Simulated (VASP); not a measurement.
A run of VASP 6.6.1 is set up as follows.

INCAR

```
SYSTEM = MnHg
ALGO = Normal
EDIFF = 1E-6
ENCUT = 520
GGA = PE
ISIF = 2
ISMEAR = -1
ISPIN = 2
LASPH = .True.
LCHARG = .False.
LMAXMIX = 4
LORBIT = 11
LREAL = .False.
LWAVE = .False.
MAGMOM = 4 0
NBANDS = 24
NELM = 150
PREC = Accurate
SIGMA = 0.05
```

Contents of KPOINTS:

```
k-points
0
Gamma
  12 12 12
  0 0 0
```

Contents of POSCAR:

```
MnHg
1.0
    3.0523088170      0.0000000000      0.0000000000
    0.0000000000      3.0523088170      0.0000000000
    0.0000000000      0.0000000000      3.0755167612
Mn Hg
1 1
Direct
    0.5000000000      0.5000000000      0.5000000000
    0.0000000000      0.0000000000      0.0000000000
```

Potentials or basis: VASP PAW PBE potentials, release 64 (Mn_pv, Hg).

Launch:

```sh
$ cat potpaw_PBE.64/Mn_pv/POTCAR potpaw_PBE.64/Hg/POTCAR > POTCAR
$ mpirun -np 1 vasp_std > vasp.out
```

**Question.** Predict the net moment.

**Answer.** 3.14 μB per cell.

**Question.** Predict the site moments.

**Answer.** Mn +3.13; Hg -0.06 μB.

Cost: the PBE single point behind this (2 atoms in its input) took 2 min of wall time on one MPI rank of Intel Xeon 8481C. The host was shared with other jobs.
